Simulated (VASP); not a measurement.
In: relaxation of cell and atoms with LDA

In:

```
In
1.0
    -1.62547    1.62547    2.47370
     1.62547   -1.62547    2.47370
     1.62547    1.62547   -2.47370
In
1
Direct
  0.00000 0.00000 0.00000
```

```
Program                : VASP 6.6.1
Task                   : relaxation of cell and atoms
Functional             : LDA
Potentials or basis    : VASP PAW LDA potentials, release 64 (In_d)
Cutoff                 : 500 eV
k mesh                 : 10 × 10 × 10
Occupations            : fermi-dirac, width 0.1 eV
Spin                   : no spin polarisation
Dipole correction      : no
Further INCAR settings : ALGO = Normal; EDIFF = 1e-07; IBRION = 2; EDIFFG = -0.01; NSW = 80; ISIF = 3
```

```
Relaxed volume                        : 24.64 Å³/atom
Relaxed cell                          : a = 3.266 Å, b = 3.266 Å, c = 3.266 Å, α = 119.97°, β = 119.97°, γ = 90.05°
Space group after relaxing (to 0.1 Å) : Fm-3m (No. 225)
Energy gained by relaxing             : 22.2 meV/atom
Ionic steps                           : 9
Pressure after relaxing               : 0.0 GPa
Band gap on the k mesh                : zero (an odd number of electrons rules out a gap without spin polarisation)
```

Step by step:
```
step  energy change (eV)  largest force (eV/Å)  pressure (GPa)  volume (Å³)
   1              0.0000                0.0000           -2.57        26.14
   2             -0.0162                0.0000            0.12        24.59
   3             -0.0163                0.0000            0.28        24.50
   4             -0.0190                0.0000            0.24        24.52
   5             -0.0221                0.0000            0.21        24.55
   6             -0.0221                0.0000            0.19        24.55
   7             -0.0221                0.0000            0.20        24.55
   8             -0.0221                0.0000           -0.16        24.71
   9             -0.0222                0.0000           -0.01        24.64
```

Final structure:
```
CELL_PARAMETERS angstrom
-1.63372 1.63372 2.30824
1.63372 -1.63372 2.30824
1.63372 1.63372 -2.30824
ATOMIC_POSITIONS crystal
In 0.00000 0.00000 0.00000
```

Levels at points of the mesh, in eV from the Fermi level:
```tsv
k point	band 4	band 5	band 6	band 7	band 8	band 9
(0.00, 0.00, 0.00)	-14.39	-14.39	-9.97	11.02	11.03	11.03
(0.50, 0.00, 0.00)	-14.21	-14.21	-4.38	-3.60	8.75	8.76
(0.50, 0.50, 0.00)	-14.16	-14.16	-2.39	-2.02	4.14	4.15
(0.50, 0.50, 0.50)	-14.16	-14.16	-2.38	-2.00	4.13	4.13
```

It took 2.2 min on 1 thread of Intel Xeon 8481C (shared host), peak memory 0.16 GiB.

Caveat: spin-orbit coupling is left out, which moves the levels of the heavy elements. LDA usually gives volumes a few per cent too small.
